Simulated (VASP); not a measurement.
Input of a VASP 6.6.1 run:

The input INCAR:

```
PREC = Accurate ; ENCUT = 520
EDIFF = 1E-6 ; ISMEAR = 0
SIGMA = 0.05 ; LREAL = False
LASPH = True ; NELM = 120
ALGO = Normal ; ISIF = 2
LWAVE = False ; LCHARG = False
LDIPOL = True ; IDIPOL = 3
DIPOL = 0.5 0.5 0.374 ; GGA = PE
IVDW = 12 ; NBANDS = 16
GGA_COMPAT = False ; NELMDL = -8
```

Contents of KPOINTS:

```
Automatic mesh
0
Gamma
  9 9 1
```

POSCAR

```
MgO
1.0
    3.2945171183      0.0000000000      0.0000000000
   -1.6472585592      2.8531355176      0.0000000000
    0.0000000000      0.0000000000     17.5000000000
Mg O
2 2
Direct
    0.3333333333      0.6666666667      0.2571428571
    0.3333333333      1.1666666667      0.4914285714
    0.6666666667      0.3333333333      0.2571428571
    0.6666666667      0.8333333333      0.4914285714
```

Potentials or basis: VASP PAW PBE potentials, release 64 (Mg, O).

The run is started by

```bash
$ cat potpaw_PBE.64/Mg/POTCAR potpaw_PBE.64/O/POTCAR > POTCAR
$ mpirun -np 1 vasp_std > vasp.out
```

(1) What does it give for the dispersion energy per atom?

(2) What does it give for the band gap on the k mesh?

(3) What does it give for the largest force?

Answers

(1) -0.106 eV.

(2) 2.99 eV (least direct gap 3.33 eV).

(3) 0.107 eV/Å.

Caveat: the cell differs from its parent crystal (layers slid over each other).

The PBE+D3(BJ) single point behind this (4 atoms in its input) took 2.4 min (wall time) on one MPI rank of Intel Xeon 8481C. The host was shared with other jobs.
